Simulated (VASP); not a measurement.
**PtSe2: single point with HSE06**

PtSe2, a slab with vacuum:

```
CELL_PARAMETERS angstrom
3.63891 0.00000 0.00000
-1.81945 3.15139 0.00000
0.00000 0.00000 22.22000
ATOMIC_POSITIONS crystal
Se 0.33333 0.66667 0.33888
Se 0.66667 0.33333 0.46166
Pt 0.00000 0.00000 0.40046
```

| Item | Value |
| --- | --- |
| Program | VASP 6.6.1 |
| Task | single point |
| Functional | HSE06 |
| Potentials or basis | VASP PAW PBE potentials, release 64 (Se, Pt) |
| Cutoff | 400 eV |
| k mesh | 6 × 6 × 1 |
| Occupations | gaussian, width 0.04 eV |
| Spin | no spin polarisation |

- Largest force: 0.468 eV/Å
- Band gap on the k mesh: 2.08 eV (least direct gap 2.23 eV)

Forces in eV/Å, atoms in the order of the input:
```
Se   0.000  0.000  0.468
Se   0.000  0.000 -0.391
Pt   0.000  0.000 -0.077
```

Levels at points of the mesh, in eV from the valence-band top:
```tsv
k point	band 7	band 8	band 9	band 10	band 11	band 12	band 13	band 14	band 15	band 16
(0.00, 0.00, 0.00)	-3.89	-2.11	-1.01	0.00	0.00	3.53	3.53	5.13	5.67	6.05
(0.50, 0.00, 0.00)	-3.28	-3.17	-2.71	-2.00	-1.94	3.05	3.25	5.37	6.83	8.13
```

Run time: 7.8 min on 1 thread of Oxide Virtual Turin-like Processor, on a shared host, peak memory 0.39 GiB.

Caveat: the PAW data sets were made with another functional, which shifts forces and pressure a little; spin-orbit coupling is left out, which moves the levels of the heavy elements.
